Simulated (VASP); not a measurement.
Wanted: the native input for a VASP 6.6.1 run.

```yaml
Task: single point
Functional: r2SCAN
Potentials_or_basis: VASP PAW PBE potentials, release 64 (W_sv, Se)
Cutoff: 550 eV
k_mesh: 12 × 12 × 12
Occupations: gaussian, width 0.1 eV
Spin: collinear spin
Starting_moments: "[1.0, 0.0] μB"
Hubbard_terms: W d U = 6.2 eV
Dipole_correction: no
Further_INCAR_settings: ALGO = Normal; EDIFF = 1e-06; NBANDS = 21
```

The system is WSe.

```
W Se
1.0
     0.00000    2.94510    2.94510
     2.94510    0.00000    2.94510
     2.94510    2.94510    0.00000
W Se
1 1
Direct
  0.00000 0.00000 0.00000
  0.50000 0.50000 0.50000
```

These files were run (other wordings do the same):

POSCAR

```
WSe
1.0
    0.0000000000      2.9451011648      2.9451011648
    2.9451011648      0.0000000000      2.9451011648
    2.9451011648      2.9451011648      0.0000000000
W Se
1 1
Direct
    0.0000000000      0.0000000000      0.0000000000
    0.5000000000      0.5000000000      0.5000000000
```

INCAR.step1

```
SYSTEM = WSe
  PREC = Accurate
  ENCUT = 550
  ISMEAR = 0
  SIGMA = 0.1
  LREAL = .FALSE.
  LASPH = .TRUE.
  NELM = 200
  ISPIN = 2
  MAGMOM = 1 0
  LMAXMIX = 4
  LDAU = .TRUE.
  LDAUTYPE = 2
  LDAUL = 2 -1
  LDAUU = 6.2 0
  LDAUJ = 0 0
  NBANDS = 21
  GGA = PE
  ALGO = Normal
  EDIFF = 1E-5
  LWAVE = .TRUE.
  LCHARG = .FALSE.
  GGA_COMPAT = .FALSE.
```

INCAR.step2

```
SYSTEM = WSe
  PREC = Accurate
  ENCUT = 550
  EDIFF = 1E-6
  ISMEAR = 0
  SIGMA = 0.1
  LREAL = .FALSE.
  LASPH = .TRUE.
  NELM = 200
  ALGO = Normal
  ISIF = 2
  LWAVE = .FALSE.
  LCHARG = .FALSE.
  ISPIN = 2
  MAGMOM = 1 0
  LORBIT = 11
  LMAXMIX = 4
  LDAU = .TRUE.
  LDAUTYPE = 2
  LDAUL = 2 -1
  LDAUU = 6.2 0
  LDAUJ = 0 0
  LDAUPRINT = 1
  METAGGA = R2SCAN
  LMIXTAU = .TRUE.
  NBANDS = 21
  ISTART = 1
  GGA_COMPAT = .FALSE.
```

KPOINTS

```
regular mesh
0
G
  12 12 12
  0 0 0
```

Potentials or basis: VASP PAW PBE potentials, release 64 (W_sv, Se).

The run is started by

```bash
$ cat potpaw_PBE.64/W_sv/POTCAR potpaw_PBE.64/Se/POTCAR > POTCAR
$ cp INCAR.step1 INCAR
$ mpirun -np 1 vasp_std > vasp.out
$ cp INCAR.step2 INCAR
$ mpirun -np 1 vasp_std > vasp.out
```

Results of the run:

```
Pressure                                              : -7.5 GPa
Band gap on the k mesh                                : zero (filled and empty bands overlap)
Net moment                                            : 4.00 μB per cell
Site moments                                          : W +3.30; Se -0.11 μB
Valence electrons inside the program's atomic spheres : W 11.68; Se 3.85
```

Caveat: the cell stands under tension; the PAW data sets were made with another functional, which shifts forces and pressure a little; spin-orbit coupling is left out, which moves the levels of the heavy elements.

Run time: 7.4 min on 1 thread of Oxide Virtual Turin-like Processor (shared host), peak memory 0.28 GiB.
